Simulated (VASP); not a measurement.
# HfO2: single point with r2SCAN+rVV10

HfO2:

```xyz
3
Lattice="0.0000 2.5161 2.5161 2.5161 0.0000 2.5161 2.5161 2.5161 0.0000" Properties=species:S:1:pos:R:3 pbc="T T T"
Hf    0.0000    0.0000    0.0000
O     3.7741    3.7741    3.7741
O     1.2580    1.2580    1.2580
```

| Item | Value |
| --- | --- |
| Program | VASP 6.6.1 |
| Task | single point |
| Functional | r2SCAN |
| Dispersion | rVV10 |
| Potentials or basis | VASP PAW PBE potentials, release 64 (Hf_pv, O) |
| Cutoff | 660 eV |
| k mesh | 6 × 6 × 6 |
| Occupations | gaussian, width 0.1 eV |
| Spin | no spin polarisation |

| Property | Result |
| --- | --- |
| Pressure | -1.6 GPa |
| Band gap on the k mesh | 4.33 eV |

Levels at points of the mesh, in eV from the valence-band top:
| k point | band 9 | band 10 | band 11 | band 12 | band 13 | band 14 |
| --- | --- | --- | --- | --- | --- | --- |
| (0.00, 0.00, 0.00) | -0.65 | -0.65 | -0.65 | 4.45 | 4.45 | 6.56 |
| (0.50, 0.00, 0.00) | -2.88 | -1.93 | -1.93 | 5.18 | 5.18 | 7.72 |
| (0.50, 0.50, 0.00) | -1.59 | -1.59 | 0.00 | 4.33 | 6.13 | 7.39 |

Wall time 2 min on 1 thread of Intel Xeon 8481C, with other jobs on the host, peak memory 0.28 GiB.

Caveat: the PAW data sets were made with another functional, which shifts forces and pressure a little; spin-orbit coupling is left out, which moves the levels of the heavy elements. A k mesh can miss the band edges.
